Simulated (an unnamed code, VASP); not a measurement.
# Al in VASP and in the unnamed code

```
Al
1.0
     0.00000    1.99161    1.99161
     1.99161    0.00000    1.99161
     1.99161    1.99161    0.00000
Al
1
Direct
  0.00000 0.00000 0.00000
```

Alike in both runs: task single point; functional LDA; k mesh 14 × 14 × 14; occupations gaussian, width 0.3 eV; no spin polarisation.

|  | VASP | unnamed code |
| --- | --- | --- |
| version | VASP 6.6.1 | unnamed code |
| potentials or method | VASP PAW LDA potentials, release 64 (Al), cutoff 520 eV | plane waves (420 eV) with PAW, scalar-relativistic |
| valence electrons in the cell | 3 | 3 |

|  | VASP | unnamed code | unnamed code less VASP |
| --- | --- | --- | --- |
| pressure (GPa) | 0.0 | 0.0 | -0.07 |

LDA's correlation is that of Perdew and Zunger in VASP and of Perdew and Wang (1992) in the unnamed code.

Cost of the runs:

|  | VASP | unnamed code |
| --- | --- | --- |
| wall time | not given | 0.64 s |
| run on | 1 core | 2 threads |
| processor | AMD EPYC 7R13 | Arm Neoverse V1 |
| launch command | `mpirun -np 1 vasp_std > vasp.out` | `dft run input.yaml --threads 2 --pin off --max-ram 5120MiB --backend cpu --events-out ev --progress --plain --runs-dir out` |

Each run was timed once on a shared host, so it is rough. A time includes anything else that the run computed. The unnamed code was a development build. These times show the scale of the cost.
